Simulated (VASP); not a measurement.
# Ge3WN5 (P-62m) in VASP: single point with PBE

Aim: the single point of Ge3WN5 with PBE.

Everything below comes from runs of VASP 6.6.1. Logs are shortened: lines on timing, memory, paths and dates and some standing lists are left out, and cuts for length are marked.

**1. The cell of the first run**

The structure is hexagonal, space group P-62m (No. 189). Conventional cell: a = 6.074 Å, b = 6.074 Å, c = 3.737 Å, α = 90.00°, β = 90.00°, γ = 120.00°. Within 3.3 Å of Ge (site symmetry m2m) lie 1 W at 2.46 Å and 10 N at 2.63 to 2.87 Å and 4 Ge at 3.19 Å. Within 3.1 Å of W (site symmetry -62m) lie 6 N at 2.35 Å and 3 Ge at 2.46 Å. N (site symmetry m2m) has 2 W at 2.35 Å and 4 N at 2.38 to 2.47 Å and 6 Ge at 2.84 to 2.87 Å within 3.1 Å. Within 3.1 Å of N (site symmetry -6) lie 3 N at 2.38 Å and 6 Ge at 2.63 Å.

The cell was generated, and may not be a known phase.

**2. Single point, PBE, collinear spin, zero start**

File INCAR:

```
SYSTEM = Ge3WN5
PREC = Accurate
ENCUT = 600
EDIFF = 1E-6
ISMEAR = 0
SIGMA = 0.1
LREAL = .FALSE.
LASPH = .TRUE.
NELM = 200
ALGO = Normal
ISIF = 2
LWAVE = .FALSE.
LCHARG = .FALSE.
ISPIN = 2
MAGMOM = 0 0 0 0 0 0 0 0 0
LORBIT = 11
LMAXMIX = 4
GGA = PE
NBANDS = 54
GGA_COMPAT = .FALSE.
```

File KPOINTS:

```
Automatic mesh
0
G
  3 3 6
  0 0 0
```

File POSCAR:

```
Ge3WN5
1.0
    6.0738453900      0.0000000000      0.0000000000
   -3.0369226900      5.2601044000      0.0000000000
    0.0000000000      0.0000000000      3.7373757200
Ge W N
3 1 5
Direct
    0.5941962000      0.0000000000      0.0000000000
    0.0000000000      0.5941962000      0.0000000000
    0.4058038000      0.4058038000      0.0000000000
    0.0000000000      0.0000000000      0.0000000000
    0.2352370800      0.0000000000      0.5000000000
    0.0000000000      0.2352370800      0.5000000000
    0.7647629200      0.7647629200      0.5000000000
    0.3333333300      0.6666666700      0.5000000000
    0.6666666700      0.3333333300      0.5000000000
```

Potentials or basis: VASP PAW PBE potentials, release 64 (Ge_d, W_sv, N).

Run with:

```bash
$ cat potpaw_PBE.64/Ge_d/POTCAR potpaw_PBE.64/W_sv/POTCAR potpaw_PBE.64/N/POTCAR > POTCAR
$ mpirun -np 1 vasp_std > vasp.out
```

OUTCAR:

```text
SYSTEM = Ge3WN5
   PREC = Accurate
   ENCUT = 600
   EDIFF = 1E-6
   ISMEAR = 0
   LREAL = .FALSE.
   LASPH = .TRUE.
   NELM = 200
   ISIF = 2
   ISPIN = 2
   LORBIT = 11
   GGA = PE

 ion  position               nearest neighbor table
   1  0.594  0.000  0.000-   4 2.46
   2  0.000  0.594  0.000-   4 2.46
   3  0.406  0.406  0.000-   4 2.46
   4  0.000  0.000  0.000-   6 2.35   6 2.35   7 2.35   7 2.35   5 2.35   5 2.35   2 2.46   3 2.46
                             1 2.46
   5  0.235  0.000  0.500-   4 2.35   4 2.35
   6  0.000  0.235  0.500-   4 2.35   4 2.35
   7  0.765  0.765  0.500-   4 2.35   4 2.35
   8  0.333  0.667  0.500-
   9  0.667  0.333  0.500-

  LATTYP: Found a hexagonal cell.
 ALAT       =     6.0738453900
 C/A-ratio  =     0.6153228276

  Lattice vectors:

 A1 = (   6.0738453900,   0.0000000000,   0.0000000000)
 A2 = (  -3.0369226900,   5.2601044000,   0.0000000000)
 A3 = (   0.0000000000,   0.0000000000,   3.7373757200)

Analysis of symmetry for initial positions (statically):
=====================================================================
 Subroutine PRICEL returns:
 Original cell was already a primitive cell.

 Routine SETGRP: Setting up the symmetry group for a
 hexagonal supercell.

 Subroutine GETGRP returns: Found 12 space group operations
 (whereof 12 operations were pure point group operations)
 out of a pool of 24 trial point group operations.

The static configuration has the point symmetry D_3h.

Analysis of symmetry for dynamics (positions and initial velocities):
=====================================================================
 Subroutine PRICEL returns:
 Original cell was already a primitive cell.

 Routine SETGRP: Setting up the symmetry group for a
 hexagonal supercell.

 Subroutine GETGRP returns: Found 12 space group operations
 (whereof 12 operations were pure point group operations)
 out of a pool of 24 trial point group operations.

The dynamic configuration has the point symmetry D_3h.

Analysis of structural, dynamic, and magnetic symmetry:
=====================================================================
 Subroutine PRICEL returns:
 Original cell was already a primitive cell.

 Routine SETGRP: Setting up the symmetry group for a
 hexagonal supercell.

 Subroutine GETGRP returns: Found 12 space group operations
 (whereof 12 operations were pure point group operations)
 out of a pool of 24 trial point group operations.

The overall configuration has the point symmetry D_3h.

 Subroutine INISYM returns: Found 12 space group operations
 (whereof 12 operations are pure point group operations),
 and found     1 'primitive' translations
[... 146 lines left out ...]

 E-fermi :   5.5860     XC(G=0): -11.5379

 val. band max:        5.5341850193   @ k =   0.3333   0.3333   0.3333
 cond. band min:       5.6108215602   @ k =   0.3333  -0.0000   0.3333
 fundamental gap:      0.0766365409
 Fermi energy:         5.5860051646

 spin component 1

 k-point     1 :       0.0000    0.0000    0.0000
  band No.  band energies     occupation
      1     -68.5375      1.00000
      2     -32.7570      1.00000
      3     -32.7570      1.00000
      4     -32.7101      1.00000
      5     -19.1931      1.00000
      6     -19.1750      1.00000
[... 649 lines left out ...]
     51       9.9900      0.00000
     52      10.5518      0.00000
 Fermi energy:         5.5860051646

 spin component 2

 k-point     1 :       0.0000    0.0000    0.0000
  band No.  band energies     occupation
      1     -68.5376      1.00000
      2     -32.7571      1.00000
      3     -32.7571      1.00000
      4     -32.7101      1.00000
      5     -19.1932      1.00000
      6     -19.1750      1.00000
[... 649 lines left out ...]
     51       9.9892      0.00000
     52      10.5511      0.00000
 [bands above 52 left out]

------------------------ aborting loop because EDIFF is reached ----------------------------------------

  FORCE on cell =-STRESS in cart. coord.  units (eV):
  Direction    XX          YY          ZZ          XY          YZ          ZX
  --------------------------------------------------------------------------------------
  -------------------------------------------------------------------------------------
  Total       -3.9617824     -3.9617824    -26.5838800     -0.0000000      0.0000000      0.0000000
  in kB      -53.1589438    -53.1589437   -356.7008088     -0.0000001      0.0000000      0.0000000
  external PRESSURE =    -154.3395654 kB  Pullay stress =       0.0000000 kB

 VOLUME and BASIS-vectors are now :
 -----------------------------------------------------------------------------
  energy-cutoff  :      600.00
  volume of cell :      119.41
      direct lattice vectors                 reciprocal lattice vectors
     6.073845390  0.000000000  0.000000000     0.164640345  0.095055147  0.000000000
    -3.036922690  5.260104400  0.000000000     0.000000000  0.190110295  0.000000000
     0.000000000  0.000000000  3.737375720     0.000000000  0.000000000  0.267567426

 POSITION                                       TOTAL-FORCE (eV/Angst)
 -----------------------------------------------------------------------------------
      3.60906      0.00000      0.00000        -1.788092      0.000000      0.000000
     -1.80453      3.12553      0.00000         0.894046     -1.548533      0.000000
      1.23239      2.13457      0.00000         0.894046      1.548533     -0.000000
      0.00000      0.00000      0.00000        -0.000000      0.000000      0.000000
      1.42879      0.00000      1.86869        -1.818384      0.000000      0.000000
     -0.71440      1.23737      1.86869         0.909192     -1.574767      0.000000
      2.32253      4.02273      1.86869         0.909192      1.574767      0.000000
     -0.00000      3.50674      1.86869        -0.000000      0.000000      0.000000
      3.03692      1.75337      1.86869        -0.000000      0.000000      0.000000
 -----------------------------------------------------------------------------------
    total drift:                                0.000001      0.000001      0.000002

  FREE ENERGIE OF THE ION-ELECTRON SYSTEM (eV)
  ---------------------------------------------------
  free  energy   TOTEN  =       -52.2440714158 eV

  energy  without entropy=      -52.1981467559  energy(sigma->0) =      -52.22110909

 total charge

# of ion       s       p       d       tot
------------------------------------------
    1        1.290   0.752  10.037  12.078
    2        1.290   0.752  10.037  12.078
    3        1.290   0.752  10.037  12.078
    4        2.335   6.255   3.324  11.914
    5        1.344   2.048   0.000   3.392
    6        1.344   2.048   0.000   3.392
    7        1.344   2.048   0.000   3.392
    8        1.357   1.998   0.000   3.355
    9        1.357   1.998   0.000   3.355
--------------------------------------------------
tot         12.950  18.649  33.434  65.033

 magnetization (x)

# of ion       s       p       d       tot
------------------------------------------
    1       -0.000  -0.000  -0.000  -0.000
    2       -0.000  -0.000  -0.000  -0.000
    3       -0.000  -0.000  -0.000  -0.000
    4        0.000  -0.000  -0.000  -0.000
    5       -0.000  -0.001   0.000  -0.001
    6       -0.000  -0.001   0.000  -0.001
    7       -0.000  -0.001   0.000  -0.001
    8       -0.000  -0.001   0.000  -0.001
    9       -0.000  -0.001   0.000  -0.001
--------------------------------------------------
tot         -0.000  -0.003  -0.000  -0.003
```

It took 8 min on 1 thread of Intel Xeon 8259CL, shared host; peak memory 0.4 GiB.

Results:

- Free energy: -52.2441 eV
- Pressure: -15.4 GPa
- Largest force: 1.818 eV/Å
- Net moment: 0.00 μB per cell
- Valence electrons inside the program's atomic spheres: Ge 12.08; W 11.91; N 3.39, 3.35 (each value once)

Forces on the atoms (eV/Å):
```
Ge  -1.788  0.000  0.000
Ge   0.894 -1.549  0.000
Ge   0.894  1.549  0.000
W    0.000  0.000  0.000
N   -1.818  0.000  0.000
N    0.909 -1.575  0.000
N    0.909  1.575  0.000
N    0.000  0.000  0.000
N    0.000  0.000  0.000
```

Caveat: the k points lie up to 0.40 Å⁻¹ apart; no moment was typed at the start, so none could form; spin-orbit coupling is left out, which moves the levels of the heavy elements; forces of over 1 eV/Å act on the atoms, so gaps and moduli don't describe the material at rest.
